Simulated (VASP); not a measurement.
# YHf2Ge3 (P6/mmm) in VASP: notebook, part 2 of 3

VASP 6.6.1. The steps go on from the part before.

## Step 3: Single point, PBE

This run uses another cell than the first one, of 21.24 Å³/atom.

Input file INCAR:

```
ALGO = Normal
EDIFF = 1E-6
ENCUT = 520
GGA = PE
ISIF = 2
ISMEAR = 0
LASPH = T
LCHARG = T
LELF = T
LREAL = F
LVHAR = T
LWAVE = F
NBANDS = 46
NELM = 100
PREC = Accurate
SIGMA = 0.1
```

Input file KPOINTS:

```
k-points
0
Gamma
  3 3 6
```

Input file POSCAR:

```
YHf2Ge3
1.0
    5.7222989230     -0.0000000026      0.0000000000
   -2.8611494592      4.9556562367      0.0000000000
    0.0000000000      0.0000000000      4.4939869274
Y Hf Ge
1 2 3
Direct
    0.0000000000      0.0000000000      0.0000000000
    0.3333333333      0.6666666667      0.0000000000
    0.6666666667      0.3333333333      0.0000000000
    0.5000000000      0.0000000000      0.5000000000
    0.5000000000      0.5000000000      0.5000000000
    0.0000000000      0.5000000000      0.5000000000
```

Potentials or basis: VASP PAW PBE potentials, release 64 (Y_sv, Hf_pv, Ge_d).

The run is started by

```
> cat potpaw_PBE.64/Y_sv/POTCAR potpaw_PBE.64/Hf_pv/POTCAR potpaw_PBE.64/Ge_d/POTCAR > POTCAR
> mpirun -np 1 vasp_std > vasp.out
```

OUTCAR:

```text
EDIFF = 1E-6
   ENCUT = 520
   GGA = PE
   ISIF = 2
   ISMEAR = 0
   LASPH = T
   LREAL = F
   NELM = 100
   PREC = Accurate

 ion  position               nearest neighbor table
   1  0.000  0.000  0.000-   2 3.30   3 3.30   3 3.30   2 3.30   3 3.30   2 3.30   4 3.64   4 3.64
                             4 3.64   4 3.64   6 3.64   6 3.64   6 3.64   6 3.64   5 3.64   5 3.64
   2  0.333  0.667  0.000-   6 2.79   6 2.79   4 2.79   4 2.79   5 2.79   5 2.79   1 3.30   3 3.30
                             3 3.30   1 3.30   1 3.30   3 3.30
   3  0.667  0.333  0.000-   6 2.79   6 2.79   4 2.79   4 2.79   5 2.79   5 2.79   1 3.30   2 3.30
                             2 3.30   1 3.30   1 3.30   2 3.30
   4  0.500  0.000  0.500-   2 2.79   3 2.79   2 2.79   3 2.79   5 2.86   5 2.86   6 2.86   6 2.86
                             1 3.64   1 3.64   1 3.64   1 3.64
   5  0.500  0.500  0.500-   2 2.79   3 2.79   2 2.79   3 2.79   6 2.86   6 2.86   4 2.86   4 2.86
                             1 3.64   1 3.64   1 3.64   1 3.64
   6  0.000  0.500  0.500-   2 2.79   3 2.79   2 2.79   3 2.79   5 2.86   5 2.86   4 2.86   4 2.86
                             1 3.64   1 3.64   1 3.64   1 3.64

  LATTYP: Found a hexagonal cell.
 ALAT       =     5.7222989230
 C/A-ratio  =     0.7853464120

  Lattice vectors:

 A1 = (   5.7222989230,  -0.0000000026,   0.0000000000)
 A2 = (  -2.8611494592,   4.9556562367,   0.0000000000)
 A3 = (   0.0000000000,   0.0000000000,   4.4939869274)

Analysis of symmetry for initial positions (statically):
=====================================================================
 Subroutine PRICEL returns:
 Original cell was already a primitive cell.

 Routine SETGRP: Setting up the symmetry group for a
 hexagonal supercell.

 Subroutine GETGRP returns: Found 24 space group operations
 (whereof 24 operations were pure point group operations)
 out of a pool of 24 trial point group operations.

The static configuration has the point symmetry D_6h.

Analysis of symmetry for dynamics (positions and initial velocities):
=====================================================================
 Subroutine PRICEL returns:
 Original cell was already a primitive cell.

[... 128 lines left out ...]
   LHFCALC =     F    Hartree Fock is set to
   AEXX    =    0.0000 exact exchange contribution
   IVDW    =     0    specifies the selected vdW correction
   LEPSILON=     F    determine dielectric tensor
   LRPA    =     F    only Hartree local field effects (RPA)
 non-spin polarized calculation
 Gauss-broadening in eV      SIGMA  =   0.10
  energy-cutoff  :      520.00
  volume of cell :      127.44
 maximum number of plane-waves:      3473
 NGX is ok and might be reduce to    42

 number of electron      73.0000001 magnetization

 Free energy of the ion-electron system (eV)
  ---------------------------------------------------
  ext. energy  EPLUGINS =         0.00000000
  ---------------------------------------------------
  free energy    TOTEN  =       -42.13836442 eV

  energy without entropy =      -42.10018037  energy(sigma->0) =      -42.11927239

 E-fermi :   5.7799     XC(G=0): -10.9867

 val. band max:        5.6985889453   @ k =   0.0000   0.0000   0.3333
 cond. band min:       5.7862761084   @ k =   0.3333   0.0000   0.5000
 fundamental gap:      0.0876871631
 Fermi energy:         5.7798993649

 k-point     1 :       0.0000    0.0000    0.0000
  band No.  band energies     occupation
      1     -37.2448      2.00000
      2     -25.1174      2.00000
      3     -25.0787      2.00000
      4     -25.0199      2.00000
      5     -25.0199      2.00000
      6     -24.8208      2.00000
[... 577 lines left out ...]
     45       9.0842      0.00000
     46       9.2158      0.00000

------------------------ aborting loop because EDIFF is reached ----------------------------------------

  FORCE on cell =-STRESS in cart. coord.  units (eV):
  Direction    XX          YY          ZZ          XY          YZ          ZX
  --------------------------------------------------------------------------------------
  -------------------------------------------------------------------------------------
  Total       -0.0912065     -0.0912065     -0.1575736     -0.0000000     -0.0000000      0.0000000
  in kB       -1.1466549     -1.1466549     -1.9810277     -0.0000000     -0.0000000      0.0000000
  external PRESSURE =      -1.4247792 kB  Pullay stress =       0.0000000 kB

 VOLUME and BASIS-vectors are now :
 -----------------------------------------------------------------------------
  energy-cutoff  :      520.00
  volume of cell :      127.44
      direct lattice vectors                 reciprocal lattice vectors
     5.722298923 -0.000000003  0.000000000     0.174754939  0.100894811  0.000000000
    -2.861149459  4.955656237  0.000000000     0.000000000  0.201789622  0.000000000
     0.000000000  0.000000000  4.493986927     0.000000000  0.000000000  0.222519561

 POSITION                                       TOTAL-FORCE (eV/Angst)
 -----------------------------------------------------------------------------------
      0.00000      0.00000      0.00000         0.000000      0.000000      0.000000
      0.00000      3.30377      0.00000        -0.000000      0.000000      0.000000
      2.86115      1.65189      0.00000         0.000000     -0.000000     -0.000000
      2.86115     -0.00000      2.24699         0.000000      0.000000      0.000000
      1.43057      2.47783      2.24699         0.000000      0.000000      0.000000
     -1.43057      2.47783      2.24699         0.000000      0.000000      0.000000
 -----------------------------------------------------------------------------------
    total drift:                                0.000000      0.000000     -0.000000

  FREE ENERGIE OF THE ION-ELECTRON SYSTEM (eV)
  ---------------------------------------------------
  free  energy   TOTEN  =       -42.1383644194 eV

  energy  without entropy=      -42.1001803651  energy(sigma->0) =      -42.11927239
```

OSZICAR:

```text
N       E                     dE             d eps       ncg     rms          rms(c)
DAV:   1     0.768265344367E+03    0.76827E+03   -0.34792E+04  1392   0.343E+03
DAV:   2     0.943524022996E+02   -0.67391E+03   -0.65073E+03  1104   0.911E+02
DAV:   3    -0.332398384352E+02   -0.12759E+03   -0.12418E+03  1178   0.217E+02
DAV:   4    -0.436898948767E+02   -0.10450E+02   -0.10258E+02  1632   0.616E+01
DAV:   5    -0.440152955084E+02   -0.32540E+00   -0.32474E+00  1560   0.104E+01    0.652E+01
DAV:   6    -0.424156025286E+02    0.15997E+01   -0.32461E+00  1604   0.611E+00    0.421E+01
DAV:   7    -0.421774670380E+02    0.23814E+00   -0.21738E+00  1488   0.809E+00    0.300E+00
DAV:   8    -0.421449522110E+02    0.32515E-01   -0.45117E-01  1354   0.333E+00    0.274E+00
DAV:   9    -0.421405487390E+02    0.44035E-02   -0.48942E-02  1402   0.950E-01    0.938E-01
DAV:  10    -0.421387201048E+02    0.18286E-02   -0.86607E-03  1398   0.669E-01    0.579E-01
DAV:  11    -0.421383934540E+02    0.32665E-03   -0.28140E-03  1616   0.205E-01    0.101E-01
DAV:  12    -0.421383677423E+02    0.25712E-04   -0.24043E-04  1348   0.705E-02    0.130E-01
DAV:  13    -0.421383688017E+02   -0.10594E-05   -0.35221E-05  1432   0.287E-02    0.778E-02
DAV:  14    -0.421383647620E+02    0.40397E-05   -0.15018E-05  1236   0.126E-02    0.239E-02
DAV:  15    -0.421383644194E+02    0.34256E-06   -0.14447E-06   952   0.536E-03
   1 F= -.42138364E+02 E0= -.42119272E+02  d E =-.381841E-01
```

It took 3.1 min on 1 thread of Intel Xeon 8259CL, shared host; peak memory 0.31 GiB.

Results:

```
Free energy            : -42.1384 eV
Pressure               : -0.1 GPa
Band gap on the k mesh : zero (an odd number of electrons rules out a gap without spin polarisation)
```

Caveat: the k points lie up to 0.42 Å⁻¹ apart, too coarse for converged energies and pressures of a metal; spin-orbit coupling is left out, which moves the levels of the heavy elements; an odd number of electrons without spin polarisation forces a metal; a magnetic or distorted state may lie lower.

## Step 4: Single point, PBE

This run uses another cell than the first one, of 21.42 Å³/atom.

Input file INCAR:

```
PREC     = Accurate       # precision mode
ENCUT    = 520            # plane-wave cutoff, eV
EDIFF    = 1E-7           # SCF threshold, eV
ISMEAR   = 0              # smearing method
SIGMA    = 0.1            # smearing width, eV
LREAL    = False          # projectors in reciprocal space
LASPH    = True           # aspherical terms in the spheres
NELM     = 100            # most SCF steps
ALGO     = Normal         # electronic algorithm
ISIF     = 2              # what is computed and relaxed
LWAVE    = False          # write WAVECAR
LCHARG   = False          # write CHGCAR
GGA      = PE             # functional
NBANDS   = 46             # bands
```

Input file KPOINTS:

```
regular mesh
0
Gamma
  6 6 4
```

Changes to POSCAR since step 3:

```diff
@@ -2,5 +2,5 @@
 1.0
-    5.7222989230     -0.0000000026      0.0000000000
-   -2.8611494592      4.9556562367      0.0000000000
-    0.0000000000      0.0000000000      4.4939869274
+    5.8355267796      0.0000000000      0.0000000000
+   -2.9177633898      5.0537144356      0.0000000000
+    0.0000000000      0.0000000000      4.3588467635
 Y Hf Ge
```

The run is started by

```
> cat potpaw_PBE.64/Y_sv/POTCAR potpaw_PBE.64/Hf_pv/POTCAR potpaw_PBE.64/Ge_d/POTCAR > POTCAR
> mpirun -np 1 vasp_std > vasp.out
```

Wall time 4.9 min (1 thread of Intel Xeon 8259CL, shared host); peak memory 0.34 GiB.

It converged, with:

* Free energy: -42.1535 eV
* Pressure: 0.1 GPa
* Band gap on the k mesh: zero (an odd number of electrons rules out a gap without spin polarisation)

Stress tensor (GPa, compression positive):
```
 0.14  0.00  0.00
 0.00  0.14  0.00
 0.00  0.00 -0.07
```

Levels at points of the mesh, in eV from the Fermi level:
```csv
k point,band 34,band 35,band 36,band 37,band 38,band 39,band 40,band 41
"(0.00, 0.00, 0.00)",-2.32,-1.84,-0.40,0.45,0.45,1.23,1.23,1.76
"(0.50, 0.00, 0.00)",-1.85,-1.71,-1.30,-0.17,0.40,0.57,1.89,2.45
"(0.00, 0.00, 0.50)",-2.25,-0.15,-0.15,-0.15,0.67,1.42,1.42,2.01
"(0.50, 0.00, 0.50)",-1.31,-1.19,-0.52,-0.16,0.03,0.44,0.75,0.84
```

Caveat: the k points lie up to 0.36 Å⁻¹ apart, too coarse for converged energies and pressures of a metal; spin-orbit coupling is left out, which moves the levels of the heavy elements; an odd number of electrons without spin polarisation forces a metal; a magnetic or distorted state may lie lower.

## Step 5: Single point, PBE

This run uses another cell than the first one, of 21.46 Å³/atom.

Input file INCAR:

```
SYSTEM = YHf2Ge3
PREC     = Accurate       ! precision mode
ENCUT    = 520            ! plane-wave cutoff, eV
EDIFF    = 1E-7           ! SCF threshold, eV
ISMEAR   = 0              ! smearing method
SIGMA    = 0.1            ! smearing width, eV
LREAL    = .FALSE.        ! projectors in reciprocal space
LASPH    = .TRUE.         ! aspherical terms in the spheres
NELM     = 100            ! most SCF steps
ALGO     = Normal         ! electronic algorithm
ISIF     = 2              ! what is computed and relaxed
LWAVE    = .FALSE.        ! write WAVECAR
LCHARG   = .FALSE.        ! write CHGCAR
GGA      = PE             ! functional
NBANDS   = 46             ! bands
```

Input file KPOINTS:

```
Automatic mesh
0
G
  6 6 10
  0 0 0
```

Changes to POSCAR since step 4:

```diff
@@ -2,5 +2,5 @@
 1.0
-    5.8355267796      0.0000000000      0.0000000000
-   -2.9177633898      5.0537144356      0.0000000000
-    0.0000000000      0.0000000000      4.3588467635
+    5.8270933580      0.0000000000      0.0000000000
+   -2.9135466790      5.0464108783      0.0000000000
+    0.0000000000      0.0000000000      4.3778985242
 Y Hf Ge
```

The run is started by

```
> cat potpaw_PBE.64/Y_sv/POTCAR potpaw_PBE.64/Hf_pv/POTCAR potpaw_PBE.64/Ge_d/POTCAR > POTCAR
> mpirun -np 1 vasp_std > vasp.out
```

Wall time 10 min (1 thread of Intel Xeon 8259CL, shared host); peak memory 0.44 GiB.

It converged, with:

| Item | Value |
| --- | --- |
| Free energy | -42.1287 eV |
| Pressure | -0.2 GPa |
| Band gap on the k mesh | zero (an odd number of electrons rules out a gap without spin polarisation) |

Levels at points of the mesh, in eV from the Fermi level:
```
           k point  band 34  band 35  band 36  band 37  band 38  band 39
(0.00, 0.00, 0.00)    -2.31    -1.88    -0.42     0.44     0.44     1.25
(0.50, 0.00, 0.00)    -1.83    -1.68    -1.29    -0.19     0.39     0.57
(0.00, 0.00, 0.50)    -2.23    -0.18    -0.15    -0.15     0.66     1.42
(0.50, 0.00, 0.50)    -1.27    -1.15    -0.52    -0.15     0.02     0.44
```

Caveat: spin-orbit coupling is left out, which moves the levels of the heavy elements; an odd number of electrons without spin polarisation forces a metal; a magnetic or distorted state may lie lower.

## Step 6: Relaxation of cell and atoms, PBE

Input file INCAR:

```
SYSTEM = YHf2Ge3
ALGO     = Normal         ! electronic algorithm
EDIFF    = 1E-7           ! SCF threshold, eV
EDIFFG   = -0.04          ! ionic threshold
ENCUT    = 600            ! plane-wave cutoff, eV
GGA      = PE             ! functional
IBRION   = 2              ! ionic algorithm
ISIF     = 3              ! what is computed and relaxed
ISMEAR   = 0              ! smearing method
LASPH    = .TRUE.         ! aspherical terms in the spheres
LCHARG   = .FALSE.        ! write CHGCAR
LREAL    = .FALSE.        ! projectors in reciprocal space
LWAVE    = .FALSE.        ! write WAVECAR
NELM     = 100            ! most SCF steps
NSW      = 90             ! ionic steps
PREC     = Accurate       ! precision mode
SIGMA    = 0.1            ! smearing width, eV
```

Input file KPOINTS:

```
k-points
0
G
  3 3 6
  0 0 0
```

Input file POSCAR:

```
YHf2Ge3
1.0
    6.2624405900      0.0000000000      0.0000000000
   -3.1312202900      5.4234326400      0.0000000000
    0.0000000000      0.0000000000      3.4303815100
Y Hf Ge
1 2 3
Direct
    0.0000000000      0.0000000000      0.0000000000
    0.3333333300      0.6666666700      0.0000000000
    0.6666666700      0.3333333300      0.0000000000
    0.5000000000      0.0000000000      0.5000000000
    0.5000000000      0.5000000000      0.5000000000
    0.0000000000      0.5000000000      0.5000000000
```

Potentials or basis: VASP PAW PBE potentials, release 64 (Y_sv, Hf_pv, Ge_d).

The run is started by

```
> cat potpaw_PBE.64/Y_sv/POTCAR potpaw_PBE.64/Hf_pv/POTCAR potpaw_PBE.64/Ge_d/POTCAR > POTCAR
> mpirun -np 1 vasp_std > vasp.out
```

Wall time 32 min (1 thread of Intel Xeon 8259CL, shared host); peak memory 0.32 GiB.

The run converged. Its results:

* Free energy: -42.1260 eV
* Relaxed volume: 21.21 Å³/atom
* Relaxed cell: a = 5.724 Å, b = 5.724 Å, c = 4.484 Å, α = 90.00°, β = 90.00°, γ = 120.00°
* Space group after relaxing (to 0.1 Å): P6/mmm (No. 191)
* Energy gained by relaxing: 429.2 meV/atom
* Ionic steps: 15
* Pressure after relaxing: 0.0 GPa
* Band gap on the k mesh: zero (an odd number of electrons rules out a gap without spin polarisation)

The path:
```tsv
step	energy change (eV)	largest force (eV/Å)	pressure (GPa)	volume (Å³)
1	0.0000	0.0000	24.50	116.51
2	-0.2451	0.0000	-13.13	173.21
3	-1.9440	0.0000	-2.05	141.88
4	-1.9462	0.0000	-1.61	141.17
5	-1.9462	0.0000	-1.26	140.65
6	-2.1270	0.0000	-1.05	137.92
7	-2.4250	0.0000	1.33	128.87
8	-2.4728	0.0000	3.57	124.23
9	-2.0627	0.0000	11.62	114.32
10	-2.4795	0.0000	4.49	122.72
11	-2.5679	0.0000	1.16	125.58
12	-2.5683	0.0000	0.96	125.78
13	-2.5683	0.0000	0.90	125.84
14	-2.5733	0.0000	0.47	126.51
15	-2.5752	0.0000	0.01	127.25
```

Final structure:
```
Y Hf Ge
1.0
     5.72444    0.00000    0.00000
    -2.86222    4.95751    0.00000
     0.00000    0.00000    4.48410
Y Hf Ge
1 2 3
Direct
  0.00000 0.00000 0.00000
  0.33333 0.66667 0.00000
  0.66667 0.33333 0.00000
  0.50000 0.00000 0.50000
  0.50000 0.50000 0.50000
  0.00000 0.50000 0.50000
```

Levels at points of the mesh, in eV from the Fermi level:
| k point | band 34 | band 35 | band 36 | band 37 | band 38 | band 39 |
| --- | --- | --- | --- | --- | --- | --- |
| (0.00, 0.00, 0.00) | -2.38 | -2.25 | -0.28 | 0.35 | 0.35 | 1.34 |
| (0.00, 0.00, 0.50) | -2.14 | -0.53 | -0.11 | -0.11 | 0.47 | 1.51 |

Caveat: the k points lie up to 0.42 Å⁻¹ apart in the final cell, too coarse for converged energies and pressures of a metal; a cell axis changed by over 15 % at a fixed basis, so the end point is rough; spin-orbit coupling is left out, which moves the levels of the heavy elements; an odd number of electrons without spin polarisation forces a metal; a magnetic or distorted state may lie lower.

(Part 2 of 3 ends here.)

The gap in the log of VASP goes by the Fermi energy; the results here count the filled bands.